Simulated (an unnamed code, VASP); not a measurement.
Rb in VASP and in the unnamed code

Contents of INCAR:

```
AGGAC = 1.0 ; AGGAX = 1.0
ALDAC = 0.0 ; ALDAX = 1.0
ALGO = Normal ; EDIFF = 1E-7
EDIFFG = -0.01 ; ENCUT = 600
GGA = B5 ; IBRION = 2
ISIF = 3 ; ISMEAR = -1
LASPH = T ; LCHARG = F
LREAL = F ; LWAVE = F
NELM = 100 ; NSW = 80
PREC = Accurate ; SIGMA = 0.1
```

The input KPOINTS:

```
k-points
0
Gamma
  6 6 6
```

The input POSCAR:

```
Rb
1.0
    0.0000000000      4.8991917204      4.8991917204
    4.8991917204      0.0000000000      4.8991917204
    4.8991917204      4.8991917204      0.0000000000
Rb
2
Direct
    0.1250000000      0.1250000000      0.1250000000
    0.8750000000      0.8750000000      0.8750000000
```

Input for the unnamed code:

```yaml
crystal:
  lattice:
    - [0.0, 4.8991917204, 4.8991917204]
    - [4.8991917204, 0.0, 4.8991917204]
    - [4.8991917204, 4.8991917204, 0.0]
  atoms:
    - { symbol: Rb, position: [0.125, 0.125, 0.125] }
    - { symbol: Rb, position: [0.875, 0.875, 0.875] }
hamiltonian:
  xc: blyp
  pseudopotentials:
    kind: paw
    paw:
      Rb: "pseudopotentials/Rb.paw"
basis:
  ecutwfc: 420
  fft_grid_basis: typed
kpoints:
  mp_grid: { grid: [6, 6, 6], shift: [0, 0, 0] }
magnetization:
  spin_polarized: false
scf:
  occupations: { method: fermi_dirac, width: 0.1 }
relax:
  max_steps: 60
  f_tol: 0.01
  cell: {}
```

Alike in both runs: task relaxation of cell and atoms; functional BLYP; k mesh 6 × 6 × 6; occupations fermi-dirac, width 0.1 eV; no spin polarisation.

|  | VASP | unnamed code |
| --- | --- | --- |
| version | VASP 6.6.1 | unnamed code |
| potentials or method | VASP PAW PBE potentials, release 64 (Rb_sv), cutoff 600 eV | plane waves (420 eV) with PAW, scalar-relativistic |
| valence electrons in the cell | 18 | 18 |

|  | VASP | unnamed code | unnamed code less VASP |
| --- | --- | --- | --- |
| relaxed volume (Å³/atom) | 168.40 | 168.11 | -0.294 |
| relaxed length of the cell vector where the two differ most in proportion (Å) | 7.810 | 7.805 | -0.0045 |

VASP's potentials were made for PBE, not for BLYP.

Noted on VASP's run: the volume moved by over 15 %.

Time and hardware:

|  | VASP | unnamed code |
| --- | --- | --- |
| wall time | not given | 9.3 s |
| run on | 1 core | 2 threads |
| processor | Intel Xeon 6975P-C (Granite Rapids) | Arm Neoverse V1 |
| launch command | `mpirun -np 1 vasp_std > vasp.out` | not recorded |

Each time is that of a single run on a shared host, so it is rough. The unnamed code's time covers its whole relaxation, of 7 steps. The unnamed code was a development build. These times show the scale of the cost.
